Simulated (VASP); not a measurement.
CuAu3, 4 atoms in the cell. The structure is cubic, space group Pm-3m (No. 221). Conventional cell: a = 4.340 Å, b = 4.340 Å, c = 4.340 Å, α = 90.00°, β = 90.00°, γ = 90.00°. Cu (site symmetry m-3m) has 6 Au at 2.17 Å within 2.9 Å. Within 2.9 Å of Au (site symmetry 4/mmm) lie 2 Cu at 2.17 Å. 

```yaml
Program: VASP 6.6.1
Task: relaxation of cell and atoms
Functional: PBEsol
Potentials_or_basis: VASP PAW PBE potentials, release 64 (Cu, Au)
Cutoff: 600 eV
k_mesh: 11 × 11 × 11
Occupations: fermi-dirac, width 0.05 eV
Spin: no spin polarisation
Dipole_correction: no
Further_INCAR_settings: ALGO = Normal; EDIFF = 1e-07; IBRION = 2; EDIFFG = -0.02; NSW = 80; ISIF = 3
```

Potentials or basis: VASP PAW PBE potentials, release 64 (Cu, Au).

Run with:

```console
$ cat potpaw_PBE.64/Cu/POTCAR potpaw_PBE.64/Au/POTCAR > POTCAR
$ mpirun -np 1 vasp_std > vasp.out
```

Hardware: 1 thread of Oxide Virtual Turin-like Processor (shared host).

Question: Estimate the wall time of this run.

Answer: Wall time 19 min on 1 thread of Oxide Virtual Turin-like Processor, with other jobs on the host, peak memory 0.27 GiB. Counts: scf iterations 67, k points 56, ion steps 5.
